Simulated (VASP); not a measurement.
Write the native input for VASP 6.6.1 that does the following.

* Task: single point
* Functional: LDA
* Potentials or basis: VASP PAW LDA potentials, release 64 (Ga_d, Sb)
* Cutoff: 500 eV
* k mesh: 10 × 10 × 10
* Occupations: gaussian, width 0.01 eV
* Spin: no spin polarisation
* Dipole correction: no
* Further INCAR settings: ALGO = Normal; EDIFF = 1e-06; NBANDS = 16

The structure of GaSb lies in POSCAR:

```
GaSb
1.0
    0.0000000000      3.0246973621      3.0246973621
    3.0246973621      0.0000000000      3.0246973621
    3.0246973621      3.0246973621      0.0000000000
Ga Sb
1 1
Direct
    0.0000000000      0.0000000000      0.0000000000
    0.2500000000      0.2500000000      0.2500000000
```

The input as run:

INCAR

```
PREC = Accurate ; ENCUT = 500
EDIFF = 1E-6 ; ISMEAR = 0
SIGMA = 0.01 ; LREAL = False
LASPH = True ; NELM = 120
ALGO = Normal ; ISIF = 2
LWAVE = False ; LCHARG = False
NBANDS = 16 ; GGA_COMPAT = False
```

KPOINTS

```
regular mesh
0
Gamma
  10 10 10
```

Potentials or basis: VASP PAW LDA potentials, release 64 (Ga_d, Sb).

Command:

```sh
$ cat potpaw_LDA.64/Ga_d/POTCAR potpaw_LDA.64/Sb/POTCAR > POTCAR
$ mpirun -np 1 vasp_std > vasp.out
```

Results of the run:

The pressure is 0.2 GPa. The band gap on the k mesh is 0.12 eV.

Caveat: semilocal functionals underestimate gaps, and a narrow one can read as zero; spin-orbit coupling is left out, which moves the levels of the heavy elements.

Run time: 12 s on 1 thread of Intel Xeon 8481C (shared host), peak memory 0.18 GiB.
